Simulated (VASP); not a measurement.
# Ga2O3 (C2/m) in VASP: single point with PBE+D3(BJ)

Aim: the single point of Ga2O3 with PBE+D3(BJ).

Program: VASP 6.6.1. These are calculated values, not measurements. Logs are shortened: lines on timing, memory, paths and dates and some standing lists are left out, and cuts for length are marked.

### 1 The cell of the first run

It takes space group C2/m (No. 12, monoclinic). The conventional cell has a = 12.341 Å, b = 3.066 Å, c = 5.850 Å, α = 90.00°, β = 103.70°, γ = 90.00°. Ga (site symmetry m) has 4 O at 1.85 to 1.88 Å within 2.5 Å. Ga (site symmetry m) has 6 O at 1.96 to 2.09 Å within 2.6 Å. O (site symmetry m) has 3 Ga at 1.85 to 1.96 Å within 2.5 Å. O (site symmetry m) has 4 Ga at 1.88 to 2.09 Å within 2.5 Å. O (site symmetry m) has 3 Ga at 1.85 to 1.96 Å within 2.5 Å.

### 2 Single point, PBE+D3(BJ)

File INCAR:

```
PREC = Accurate
ENCUT = 600
EDIFF = 1E-6
ISMEAR = 0
SIGMA = 0.1
LREAL = F
LASPH = T
NELM = 120
ALGO = Normal
ISIF = 2
LWAVE = F
LCHARG = F
GGA = PE
IVDW = 12
NBANDS = 55
GGA_COMPAT = F
```

File KPOINTS:

```
Automatic mesh
0
Gamma
  6 6 4
```

File POSCAR:

```
Ga2O3
1.0
    6.1703992052     -1.5331980701      0.0030750400
    6.1703992052      1.5331980701      0.0030750400
   -1.3883574946      0.0000000000      5.6824424064
Ga O
4 6
Direct
    0.0905482580      0.0905482580      0.7951563404
    0.9094517420      0.9094517420      0.2048436596
    0.6589532808      0.6589532808      0.3133775867
    0.3410467192      0.3410467192      0.6866224133
    0.1657530746      0.1657530746      0.1088957004
    0.8342469254      0.8342469254      0.8911042996
    0.1730811801      0.1730811801      0.5625100147
    0.8269188199      0.8269188199      0.4374899853
    0.4961624572      0.4961624572      0.2554005365
    0.5038375428      0.5038375428      0.7445994635
```

Potentials or basis: VASP PAW PBE potentials, release 64 (Ga_d, O).

The run is started by

```bash
$ cat potpaw_PBE.64/Ga_d/POTCAR potpaw_PBE.64/O/POTCAR > POTCAR
$ mpirun -np 1 vasp_std > vasp.out
```

OUTCAR:

```text
PREC = Accurate
   ENCUT = 600
   EDIFF = 1E-6
   ISMEAR = 0
   LREAL = F
   LASPH = T
   NELM = 120
   ISIF = 2
   GGA = PE
   IVDW = 12
 IVDW          = 12

 ion  position               nearest neighbor table
   1  0.091  0.091  0.795-   5 1.85  10 1.85  10 1.85   7 1.88
   2  0.909  0.909  0.205-   6 1.85   9 1.85   9 1.85   8 1.88
   3  0.659  0.659  0.313-   9 1.96   5 1.96   5 1.96   8 2.03   7 2.09   7 2.09
   4  0.341  0.341  0.687-  10 1.96   6 1.96   6 1.96   7 2.03   8 2.09   8 2.09
   5  0.166  0.166  0.109-   1 1.85   3 1.96   3 1.96
   6  0.834  0.834  0.891-   2 1.85   4 1.96   4 1.96
   7  0.173  0.173  0.563-   1 1.88   4 2.03   3 2.09   3 2.09
   8  0.827  0.827  0.437-   2 1.88   3 2.03   4 2.09   4 2.09
   9  0.496  0.496  0.255-   2 1.85   2 1.85   3 1.96
  10  0.504  0.504  0.745-   1 1.85   1 1.85   4 1.96

  LATTYP: Found a base centered monoclinic cell.
 ALAT       =    12.3407999429
 B/A-ratio  =     0.2484762863
 C/A-ratio  =     0.4740040152
 COS(beta)  =    -0.2368586106

  Lattice vectors:

 A1 = (   6.1703992052,  -1.5331980701,   0.0030750400)
 A2 = (   6.1703992052,   1.5331980701,   0.0030750400)
 A3 = (  -1.3883574946,   0.0000000000,   5.6824424064)

Analysis of symmetry for initial positions (statically):
=====================================================================
 Subroutine PRICEL returns:
 Original cell was already a primitive cell.

 Routine SETGRP: Setting up the symmetry group for a
 base centered monoclinic supercell.

 Subroutine GETGRP returns: Found  4 space group operations
 (whereof  4 operations were pure point group operations)
 out of a pool of  4 trial point group operations.

The static configuration has the point symmetry C_2h.

Analysis of symmetry for dynamics (positions and initial velocities):
=====================================================================
 Subroutine PRICEL returns:
 Original cell was already a primitive cell.

 Routine SETGRP: Setting up the symmetry group for a
 base centered monoclinic supercell.

 Subroutine GETGRP returns: Found  4 space group operations
 (whereof  4 operations were pure point group operations)
 out of a pool of  4 trial point group operations.

The dynamic configuration has the point symmetry C_2h.
[... 119 lines left out ...]
   IBRION =     -1    ionic relax: 0-MD 1-quasi-New 2-CG
   NFREE  =      0    steps in history (QN), initial steepest desc. (CG)
   ISIF   =      2    stress and relaxation
   ISYM   =      2    0-nonsym 1-usesym 2-fastsym
   POTIM  = 0.5000    time-step for ionic-motion
   TEBEG  =    0.0;   TEEND  =   0.0 temperature during run
   PSTRESS=    0.0 pullay stress
   NELECT =      88.0000    total number of electrons
   NUPDOWN=      -1.0000    fix difference up-down
   EMIN   =  10.00;   EMAX   =-10.00  energy-range for DOS
   EFERMI =   0.00;   METHOD = LEGACY
   ISMEAR =     0;   SIGMA  =   0.10  broadening in eV -4-tet -1-fermi 0-gaus
   EFERMI_NEDOS =   21; number of points for ismear=-14 and -15
   IALGO  =     38    algorithm
   IMIX   =      4    mixing-type and parameters
     AMIX     =   0.40;   BMIX     =  1.00
     AMIX_MAG =   1.60;   BMIX_MAG =  1.00
  volume/ion in A,a.u.               =      10.75        72.56
  Fermi-wavevector in a.u.,A,eV,Ry     =   1.531296  2.893730 31.903872  2.344868
  Thomas-Fermi vector in A             =   2.638660
   LORBIT       =      0    0 simple, 1 ext, 2 COOP (PROOUT), +10 PAW based schemes
   GGA     = PE    functional components
   LHFCALC =     F    Hartree Fock is set to
   AEXX    =    0.0000 exact exchange contribution
   IVDW    =    12    specifies the selected vdW correction
   LEPSILON=     F    determine dielectric tensor
   LRPA    =     F    only Hartree local field effects (RPA)
 non-spin polarized calculation
 Gauss-broadening in eV      SIGMA  =   0.10
  energy-cutoff  :      600.00
  volume of cell :      107.53
 maximum number of plane-waves:      3608
 NGX is ok and might be reduce to    54
   NGX = 25   NGY = 25   NGZ = 23

 number of electron      88.0000006 magnetization

 Free energy of the ion-electron system (eV)
  ---------------------------------------------------
  ext. energy  EPLUGINS =         0.00000000
  ---------------------------------------------------
  free energy    TOTEN  =       -59.66243626 eV

  energy without entropy =      -59.66243626  energy(sigma->0) =      -59.66243626

 E-fermi :   4.0779     XC(G=0): -11.4857

 val. band max:        3.6082667662   @ k =   0.5000   0.5000   0.5000
 cond. band min:       5.7661809963   @ k =   0.0000   0.0000   0.0000
 fundamental gap:      2.1579142301
 Fermi energy:         4.0778891177

 k-point     1 :       0.0000    0.0000    0.0000
  band No.  band energies     occupation
      1     -15.1241      2.00000
      2     -14.0151      2.00000
      3     -13.9884      2.00000
      4     -13.8777      2.00000
      5     -13.4322      2.00000
      6     -13.4283      2.00000
[... 1381 lines left out ...]
     54      14.5027      0.00000
     55      15.1521      0.00000

 [... further k-points ...]

------------------------ aborting loop because EDIFF is reached ----------------------------------------

 Edisp (eV)   -1.94590

 E8    (eV) :    -0.7634

  FORCE on cell =-STRESS in cart. coord.  units (eV):
  Direction    XX          YY          ZZ          XY          YZ          ZX
  --------------------------------------------------------------------------------------
  -------------------------------------------------------------------------------------
  Total       0.30130     0.44021     0.25265     0.00000     0.00000     0.01924
  in kB       4.48927     6.55907     3.76439     0.00000     0.00000     0.28661
  external pressure =        4.94 kB  Pullay stress =        0.00 kB

 VOLUME and BASIS-vectors are now :
 -----------------------------------------------------------------------------
  energy-cutoff  :      600.00
  volume of cell :      107.53
      direct lattice vectors                 reciprocal lattice vectors
     6.170399205 -1.533198070  0.003075040     0.081022169 -0.326115725  0.019795667
     6.170399205  1.533198070  0.003075040     0.081022169  0.326115725  0.019795667
    -1.388357495  0.000000000  5.682442406    -0.000087690  0.000000000  0.175959241

 POSITION                                       TOTAL-FORCE (eV/Angst)
 -----------------------------------------------------------------------------------
      0.01348      0.00000      4.51899         0.006242      0.000000     -0.002192
     10.93896      0.00000      1.16961        -0.006242      0.000000      0.002192
      7.69693      0.00000      1.78480        -0.026687      0.000000      0.016351
      3.25551      0.00000      3.90379         0.026687      0.000000     -0.016351
      1.89434      0.00000      0.61981         0.023338      0.000000     -0.022849
      9.05810      0.00000      5.06878        -0.023338      0.000000      0.022849
      1.35499      0.00000      3.19750        -0.014839      0.000000      0.005104
      9.59745      0.00000      2.49110         0.014839      0.000000     -0.005104
      5.76845      0.00000      1.45435         0.015171      0.000000      0.006481
      5.18399      0.00000      4.23424        -0.015171      0.000000     -0.006481
 -----------------------------------------------------------------------------------
    total drift:                                0.000000     -0.000000      0.000000

  FREE ENERGIE OF THE ION-ELECTRON SYSTEM (eV)
  ---------------------------------------------------
  free  energy   TOTEN  =       -61.6083393175 eV

  energy  without entropy=      -61.6083393175  energy(sigma->0) =      -61.60833932
```

OSZICAR:

```text
N       E                     dE             d eps       ncg     rms          rms(c)
DAV:   1     0.128640970224E+04    0.12864E+04   -0.43531E+04  6194   0.318E+03
DAV:   2     0.227092079324E+03   -0.10593E+04   -0.99105E+03  5234   0.882E+02
DAV:   3    -0.452595519842E+02   -0.27235E+03   -0.26411E+03  6005   0.278E+02
DAV:   4    -0.679604409540E+02   -0.22701E+02   -0.22426E+02  6268   0.861E+01
DAV:   5    -0.688310799313E+02   -0.87064E+00   -0.86879E+00  6825   0.174E+01    0.176E+01
DAV:   6    -0.595514568457E+02    0.92796E+01   -0.31133E+01  9446   0.610E+01    0.496E+00
DAV:   7    -0.597166892340E+02   -0.16523E+00   -0.32465E+00  5776   0.102E+01    0.349E+00
DAV:   8    -0.596976443955E+02    0.19045E-01   -0.57275E-01  7535   0.796E+00    0.138E+00
DAV:   9    -0.596602595551E+02    0.37385E-01   -0.16316E-01  7590   0.554E+00    0.246E-01
DAV:  10    -0.596619700550E+02   -0.17105E-02   -0.23262E-02  6630   0.109E+00    0.165E-01
DAV:  11    -0.596623580159E+02   -0.38796E-03   -0.25277E-03  6583   0.618E-01    0.828E-02
DAV:  12    -0.596624239886E+02   -0.65973E-04   -0.65968E-04  6814   0.406E-01    0.180E-02
DAV:  13    -0.596624350800E+02   -0.11091E-04   -0.12083E-04  7926   0.876E-02    0.734E-03
DAV:  14    -0.596624369317E+02   -0.18517E-05   -0.19650E-05  5630   0.522E-02    0.875E-03
DAV:  15    -0.596624362592E+02    0.67242E-06   -0.79731E-06  6665   0.244E-02
   1 F= -.61608339E+02 E0= -.61608339E+02  d E =-.317209E-12
```

It took 21 min on 1 thread of Oxide Virtual Turin-like, shared host; peak memory 0.46 GiB.

Results:

```yaml
Free_energy: -61.6083 eV
Pressure: 0.5 GPa
Largest_force: 0.033 eV/Å
Band_gap_on_the_k_mesh: 2.16 eV (least direct gap 2.17 eV)
Dispersion_energy_per_atom: -0.195 eV
```

Forces in eV/Å, atoms in the order of the input:
```
Ga   0.006  0.000 -0.002
Ga  -0.006  0.000  0.002
Ga  -0.027  0.000  0.016
Ga   0.027  0.000 -0.016
O    0.023  0.000 -0.023
O   -0.023  0.000  0.023
O   -0.015  0.000  0.005
O    0.015  0.000 -0.005
O    0.015  0.000  0.006
O   -0.015  0.000 -0.006
```

Levels at points of the mesh, in eV from the valence-band top:
| k point | band 42 | band 43 | band 44 | band 45 | band 46 | band 47 |
| --- | --- | --- | --- | --- | --- | --- |
| (0.00, 0.00, 0.00) | -0.47 | -0.27 | -0.01 | 2.16 | 5.49 | 6.47 |
| (0.50, 0.00, 0.00) | -0.70 | -0.46 | -0.10 | 5.47 | 6.29 | 6.97 |
| (0.50, 0.50, 0.00) | -0.67 | -0.39 | -0.14 | 4.35 | 4.58 | 5.71 |
| (0.00, 0.00, 0.50) | -0.62 | -0.50 | -0.28 | 4.53 | 4.68 | 6.48 |
| (0.50, 0.00, 0.50) | -1.01 | -0.70 | -0.62 | 6.66 | 6.69 | 7.60 |
| (0.50, 0.50, 0.50) | -0.60 | -0.56 | 0.00 | 4.92 | 5.11 | 6.00 |

A k mesh can miss the band edges.
